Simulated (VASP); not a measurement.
Write the native input for VASP 6.6.1 that does the following.

- Task: single point
- Functional: LDA
- Potentials or basis: VASP PAW LDA potentials, release 64 (Pt, O, S, La)
- Cutoff: 520 eV
- k mesh: 5 × 5 × 2
- Occupations: fermi-dirac, width 0.0636 eV
- Spin: no spin polarisation
- Dipole correction: no
- Further INCAR settings: ALGO = Normal; EDIFF = 1e-06; NBANDS = 43

The structure of LaPtSO lies in POSCAR:

```
LaPtSO
1.0
    3.8258340503     -0.0000151684     -0.0000049340
    0.0000128872      4.0453456837     -0.0046713534
    0.0000004194     -0.0132220528      8.5291754090
Pt O S La
2 2 2 2
Direct
    0.7485800303      0.3507932109      0.5534422691
    0.2485792906      0.7719493442      0.4552336635
    0.7485773709      0.2446640127     -0.0071366653
    0.2485780287      0.7436316904      0.0104787933
    0.2485787876      0.1667795550      0.6758801542
    0.7485788882      0.7208029296      0.3097058457
    0.2485807872      0.2472343234      0.1468871896
    0.7485808166      0.7446459338      0.8596647499
```

The input as run:

INCAR

```
SYSTEM = LaPtSO
ALGO = Normal ; EDIFF = 1E-6
ENCUT = 520 ; ISIF = 2
ISMEAR = -1 ; LASPH = .True.
LCHARG = .True. ; LELF = .True.
LREAL = .False. ; LVHAR = .True.
LWAVE = .False. ; NBANDS = 43
NELM = 100 ; PREC = Accurate
SIGMA = 0.0636
```

KPOINTS

```
k-points
0
Gamma
  5 5 2
  0 0 0
```

Potentials or basis: VASP PAW LDA potentials, release 64 (Pt, O, S, La).

Launch:

```bash
$ cat potpaw_LDA.64/Pt/POTCAR potpaw_LDA.64/O/POTCAR potpaw_LDA.64/S/POTCAR potpaw_LDA.64/La/POTCAR > POTCAR
$ mpirun -np 1 vasp_std > vasp.out
```

It gave:

The pressure is 5.1 GPa. The largest force is 0.037 eV/Å. The band gap on the k mesh is zero (bands 33 and 34 overlap by 0.42 eV).

Caveat: the k points lie up to 0.37 Å⁻¹ apart; spin-orbit coupling is left out, which moves the levels of the heavy elements.

Run time: 81 s on 1 thread of AMD EPYC 9R45 96-Core Processor (Zen 5) (shared host), peak memory 0.23 GiB.
